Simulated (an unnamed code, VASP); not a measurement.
**Si16CO: VASP beside the unnamed code**

```
Si C O
1.0
     7.73541    0.00000    0.00000
     0.00000    7.73541    0.00000
     0.00000    0.00000   22.11192
Si C O
16 1 1
Direct
  0.00000 0.25000 0.18090
  0.00000 0.75000 0.18090
  0.50000 0.25000 0.18090
  0.50000 0.75000 0.18090
  0.00000 0.00000 0.24274
  0.00000 0.50000 0.24274
  0.50000 0.00000 0.24274
  0.50000 0.50000 0.24274
  0.25000 0.00000 0.30620
  0.25000 0.50000 0.30620
  0.75000 0.00000 0.30620
  0.75000 0.50000 0.30620
  0.25000 0.25000 0.36686
  0.25000 0.75000 0.36686
  0.75000 0.25000 0.36686
  0.75000 0.75000 0.36686
  0.50000 0.75000 0.32570
  0.59183 0.84183 0.35193
```

Alike in both runs: task single point; functional PBE; k mesh 4 × 4 × 1; occupations gaussian, width 0.05 eV; no spin polarisation.

```csv
,VASP,unnamed code
version,VASP 6.6.1,unnamed code
potentials or method,"VASP PAW PBE potentials, release 64 (Si, C, O)","scalar-relativistic, plane waves, PAW"
plane-wave cutoff (eV),520,420
valence electrons in the cell,74,74
```

|  | VASP | unnamed code | unnamed code less VASP |
| --- | --- | --- | --- |
| gap on the k mesh at the Fermi level (eV) | none | none | - |
| rms of the force components (eV/Å) | 3.429 | 3.363 | -0.0658 |

Atom by atom the forces differ by 0.140 eV/Å (rms over components). A gap of «none» marks a metal or a gap that the smearing closes.

Noted on VASP's run: the standard files for N, O and F lose accuracy on very short bonds.

Run times:

- unnamed code: 62 s of wall time on 1 thread of an Arm Neoverse V2, started by `dft run input.yaml --threads 1 --pin off --max-ram 3072MiB --backend cpu --events-out ev --progress --plain --runs-dir out`.

Each run was timed once on a host shared with other jobs, which can slow it. A run may also have computed things that aren't shown. The unnamed code was a development build. These times show the scale of the cost.
